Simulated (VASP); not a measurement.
## HfO₂ (strained fluorite), r²SCAN single-point calculation: VASP's output and the unnamed code's

POSCAR

```
Hf O
 1.0000000000000000
     0.0000000000000000    2.5038904960999999    2.5038904960999999
     2.5038904960999999    0.0000000000000000    2.5038904960999999
     2.5038904960999999    2.5038904960999999    0.0000000000000000
 Hf  O
   1   2
Cartesian
  0.0000000000000000  0.0000000000000000  0.0000000000000000
  1.2519452480500000  1.2519452480500000  1.2519452480500000
  3.7558357441499997  3.7558357441499997  3.7558357441499997
```

VASP ran with the recommended PBE PAW datasets (22 valence electrons in the cell).

From OUTCAR

```
k-points           NKPTS =     29   k-points in BZ     NKDIM =     29   number of bands    NBANDS=     18

   NELECT =      22.0000    total number of electrons

   dimension x,y,z NGX =    28 NGY =   28 NGZ =   28
   dimension x,y,z NGXF=    56 NGYF=   56 NGZF=   56

  energy-cutoff  :      520.00
  volume of cell :       31.40
      direct lattice vectors                 reciprocal lattice vectors
     0.000000000  2.503890496  2.503890496    -0.199689244  0.199689244  0.199689244
     2.503890496  0.000000000  2.503890496     0.199689244 -0.199689244  0.199689244
     2.503890496  2.503890496  0.000000000     0.199689244  0.199689244 -0.199689244

 k-points in reciprocal lattice and weights: KPOINTS created by Atomic Simulation Env
   0.00000000  0.00000000  0.00000000       0.002
   0.12500000  0.00000000  0.00000000       0.016
   0.25000000  0.00000000  0.00000000       0.016
   0.37500000  0.00000000  0.00000000       0.016
   0.50000000  0.00000000  0.00000000       0.008
   0.12500000  0.12500000  0.00000000       0.012
   0.25000000  0.12500000  0.00000000       0.047
   0.37500000  0.12500000  0.00000000       0.047
   ...

 E-fermi :   4.3909

 k-point     1 :       0.0000    0.0000    0.0000
  band No.  band energies     occupation
      1     -26.2479      2.00000
      2     -26.2479      2.00000
      3     -26.2479      2.00000
      4     -15.7348      2.00000
      5     -12.5462      2.00000
      6      -1.4482      2.00000
      7      -1.4482      2.00000
      8      -1.4482      2.00000
      9       3.5747      2.00000
     10       3.5747      2.00000
     11       3.5747      2.00000
     12       8.7317      0.00000
     13       8.7317      0.00000
     14      11.0007      0.00000
     15      15.7172      0.00000
     16      15.7172      0.00000
     17      15.7172      0.00000
     18      17.1427      0.00000

 k-point     2 :       0.1250    0.0000    0.0000
  band No.  band energies     occupation
      1     -26.3313      2.00000
      2     -26.2565      2.00000
      3     -26.2565      2.00000
      4     -15.5058      2.00000
      5     -12.7283      2.00000
      6      -1.2878      2.00000
      7      -1.2878      2.00000
      8      -1.0016      2.00000
      9       3.1226      2.00000
     10       3.2863      2.00000
     11       3.2863      2.00000
     12       9.0296      0.00000
     13       9.0296      0.00000
     14      11.5943      0.00000
     15      14.9486      0.00000
     16      15.4173      0.00000
     17      15.4173      0.00000
     18      17.1417      0.00000

 k-point     3 :       0.2500    0.0000    0.0000
  band No.  band energies     occupation
      1     -26.5230      2.00000
      2     -26.2770      2.00000
      3     -26.2770      2.00000
      4     -14.9742      2.00000
      5     -13.0868      2.00000
      6      -0.8905      2.00000
      7      -0.8905      2.00000
      8       0.0338      2.00000
      9       2.2088      2.00000
     10       2.7479      2.00000
     11       2.7479      2.00000
     12       9.4789      0.00000
     13       9.4789      0.00000
     14      12.0644      0.00000
     15      14.5110      0.00000
     16      14.8952      0.00000
     17      14.8952      0.00000
     18      17.1373      0.00000

 k-point     4 :       0.3750    0.0000    0.0000
  band No.  band energies     occupation
      1     -26.7029      2.00000
      2     -26.2975      2.00000
      3     -26.2975      2.00000
      4     -14.5528      2.00000
      5     -13.2563      2.00000
      6      -0.4923      2.00000
      7      -0.4923      2.00000
      8       0.9853      2.00000
      9       1.4184      2.00000
     10       2.3864      2.00000
     11       2.3864      2.00000
     12       9.5552      0.00000
     13       9.5552      0.00000
     14      11.8258      0.00000
     15      14.6285      0.00000
     16      14.6285      0.00000
     17      14.6588      0.00000
     18      17.1280      0.00000

 k-point     5 :       0.5000    0.0000    0.0000
  band No.  band energies     occupation
      1     -26.7744      2.00000
      2     -26.3059      2.00000
      3     -26.3059      2.00000
      4     -14.4607      2.00000
      5     -13.2206      2.00000
      6      -0.3358      2.00000
      7      -0.3358      2.00000
      8       1.1059      2.00000
      9       1.3384      2.00000
     10       2.2917      2.00000
     11       2.2917      2.00000
     12       9.4740      0.00000
     13       9.4740      0.00000
     14      12.0860      0.00000
     15      13.9818      0.00000
     16      14.5928      0.00000
     17      14.5928      0.00000
     18      17.1322      0.00000

 ...

  Total        0.8669496      0.8669496      0.8669496     -0.0000000     -0.0000000     -0.0000000
  in kB       44.2413570     44.2413570     44.2413570     -0.0000000     -0.0000000     -0.0000000
  external PRESSURE =      44.2413570 kB  Pullay stress =       0.0000000 kB

 POSITION                                       TOTAL-FORCE (eV/Angst)
 -----------------------------------------------------------------------------------
      0.00000      0.00000      0.00000         0.000000     -0.000000      0.000000
      1.25195      1.25195      1.25195         0.000000      0.000000      0.000000
      3.75584      3.75584      3.75584        -0.000000     -0.000000     -0.000000
 -----------------------------------------------------------------------------------
    total drift:                                0.000000      0.000000      0.000000

  FREE ENERGIE OF THE ION-ELECTRON SYSTEM (eV)
  ---------------------------------------------------
  free  energy   TOTEN  =       -68.5448829781 eV

  energy  without entropy=      -68.5448829781  energy(sigma->0) =      -68.54488298
```

Each program uses its own PAW datasets. VASP's cell holds 22 valence electrons and the unnamed code's 38. The unnamed code's stress includes a Pulay correction; VASP's doesn't.

Question: What does the unnamed code give for the same cell and level of theory?

Answer: gap between bands v and c 4.38 eV; least direct gap 4.38 eV; pressure 8.7 GPa.

The unnamed code printed

```
SCF 1 converged in 7 iterations: F = -16876.165065 eV  dr2 = 3.29e-9
  greatest PAW one-centre occupation: 0.999 electrons in one spin orbital (limit 2), on the Hf atom at site 0 (counted from 0), in its partial waves of l = 3
NSCF: frozen V_eff on 8 k-points
SCF converged after 7 iterations
Free energy (F): -16876.165065 eV
Harris-Foulkes:  -16876.165065 eV  (|F-HF|=4.57e-9)
Internal energy: -16876.165065 eV  (E = F + TS)
E sigma→0 (E₀):  -16876.165065 eV
Fermi energy:    16.461863 eV
--- Per-component energies (eV) ---
  E_band       = 56.414787
  E_kinetic    = 777.959451
  E_local      = -5631.119972  (includes V_loc(G=0)·N_el)
  E_nonlocal   = -1152.041630
  E_hartree    = 2595.500559
  E_xc         = -431.940740
  E_vxc        = -506.454667  (∫ρ·V_xc dr)
  E_paw        = -7271.875093  (= ΣΔE_a)
  E_vpaw       = 1349.544726  (= ΣTr[D̂ρ^β])
  E_aug_tail   = 0.002115  (compensation charges beyond the density's cutoff)
  E_vtau       = 27.524881  (kinetic-family band-sum trace: ∫τ·v_τ [+ j·A + Jᵃ·Aᵃ] dr)
  E_ewald      = -5762.907396
  E_core_change = 0.257640  (= ΣΔE_core)
  E_smearing   = -0.000000  (= −TS)
  E_closure    = -0.000000  (closes the sum)
  Σ components = -16876.165065   (vs F -16876.165065, Δ=0.00e0)
--- Forces (eV/Å), atoms counted from 1 ---
  atom   1  Hf    -0.00000000    -0.00000000     0.00000000
  atom   2  O      0.00000000     0.00000000     0.00000000
  atom   3  O     -0.00000000     0.00000000    -0.00000000
  max |Σ_I F_I| component: 3.47e-18 eV/Å
--- Stress (GPa, compression-positive) ---
        8.714556      -0.000000       0.000000
       -0.000000       8.714556      -0.000000
        0.000000      -0.000000       8.714556
  P = ⅓ Tr σ = 8.7146 GPa (87.146 kbar)
--- Band table (eV; the first three rows and the last of 29) ---
  k-point 0: bands = ["-46.0058", "-13.8662", "-13.8662", "-13.8662", "-3.5542", "-0.5573", "5.6392", "5.6392", "5.6392", "5.7177", "5.7177", "5.7177", "5.9211", "10.7328", "10.7328", "10.7328", "15.7979", "15.7979", "15.7979", "20.9532", "20.9532", "23.1705", "27.9666"]
  k-point 1: bands = ["-46.0032", "-13.9524", "-13.8750", "-13.8750", "-3.3262", "-0.7112", "5.6432", "5.6432", "5.6439", "5.7106", "5.7106", "5.7179", "5.8686", "10.8979", "10.8979", "11.2008", "15.3428", "15.5067", "15.5067", "21.2503", "21.2503", "23.7631", "27.1991"]
  k-point 2: bands = ["-45.9967", "-14.1506", "-13.8961", "-13.8961", "-2.7990", "-1.0153", "5.6507", "5.6507", "5.6586", "5.6975", "5.6975", "5.7183", "5.7786", "11.3009", "11.3009", "12.2656", "14.4168", "14.9661", "14.9661", "21.6984", "21.6984", "24.2618", "26.7354"]
  k-point 28: bands = ["-45.9816", "-14.2370", "-14.2370", "-14.0160", "-1.4920", "-1.4920", "5.6542", "5.6661", "5.6774", "5.6794", "5.6794", "5.7075", "5.7075", "10.9268", "11.0943", "13.7216", "13.7216", "14.9421", "16.2291", "21.8802", "22.3139", "24.4211", "24.4211"]
```

VASP's potentials hold 22 valence electrons a cell and the unnamed code's 38, so a difference between the two programs can come from the potentials and not from the codes.

The r2SCAN single point behind this (3 atoms in its input) needed 79 s of wall time on one MPI rank of Intel Xeon Platinum 8488C. The command was `mpirun -np 1 vasp_std`. The host was shared with other jobs.
